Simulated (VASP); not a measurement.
**Si3O: electric field gradients with PBEsol**

The system is Si3O.

```xyz
8
Lattice="2.7416 1.5828 3.8420 -2.7416 1.5828 3.8420 0.0000 -3.1657 3.8420" Properties=species:S:1:pos:R:3 pbc="T T T"
Si   -1.2456   -1.5828    4.8025
Si    1.9936   -0.2873    4.8025
Si   -0.7480    1.8701    4.8025
Si    1.2456    1.5828    6.7235
Si   -1.9936    0.2873    6.7235
Si    0.7480   -1.8701    6.7235
O     0.0000    0.0000    5.7630
O     0.0000    0.0000    0.0000
```

| Item | Value |
| --- | --- |
| Program | VASP 6.6.1 |
| Task | electric field gradients |
| Functional | PBEsol |
| Potentials or basis | VASP PAW PBE potentials, release 64 (Si, O) |
| Cutoff | 520 eV |
| k mesh | 12 × 12 × 12 |
| Occupations | fermi-dirac, width 0.15 eV |
| Spin | no spin polarisation |
| Dipole correction | no |
| Further INCAR settings | ALGO = Normal; EDIFF = 1e-08; NBANDS = 28 |

```
Pressure                                : 0.1 GPa
Band gap on the k mesh                  : zero (bands 18 and 19 overlap by 1.35 eV)
Largest electric field gradient by atom : Si +40.2; O -46.8 V/Å²
```

Stress tensor (GPa, compression positive):
```
0.17 0.00 0.00
0.00 0.17 0.00
0.00 0.00 0.09
```

Levels at points of the mesh, in eV from the Fermi level:
```csv
k point,band 14,band 15,band 16,band 17,band 18,band 19,band 20,band 21,band 22,band 23
"(0.00, 0.00, 0.00)",-4.09,-4.09,-0.99,-0.99,0.05,0.47,0.47,1.88,2.45,3.09
"(0.50, 0.00, 0.00)",-4.08,-3.15,-3.15,-0.45,-0.45,0.73,0.73,2.20,2.20,2.99
"(0.50, 0.50, 0.00)",-3.10,-2.61,-2.45,-0.51,-0.38,0.51,0.94,1.05,1.35,2.43
"(0.50, 0.50, 0.50)",-4.28,-2.81,-2.81,0.66,0.66,0.66,0.66,3.91,3.91,3.91
```

Electric field gradients, principal values (V/Å²):
```tsv
atom	least	middle	greatest (by size)
1 Si	-2.521	-37.640	40.161
2 Si	-2.521	-37.640	40.161
3 Si	-2.521	-37.640	40.161
4 Si	-2.521	-37.640	40.161
5 Si	-2.521	-37.640	40.161
6 Si	-2.521	-37.640	40.161
7 O	23.376	23.376	-46.752
8 O	23.376	23.376	-46.752
```

It took 5.4 min on 1 thread of Intel(R) Xeon(R) 6975P-C (Granite Rapids), with other jobs on the host, peak memory 0.51 GiB.

Caveat: without QUAD_EFG the Cq values of the log hold for a quadrupole moment of 1 mb, not for the nuclei; the PAW data sets were made with another functional, which shifts forces and pressure a little.
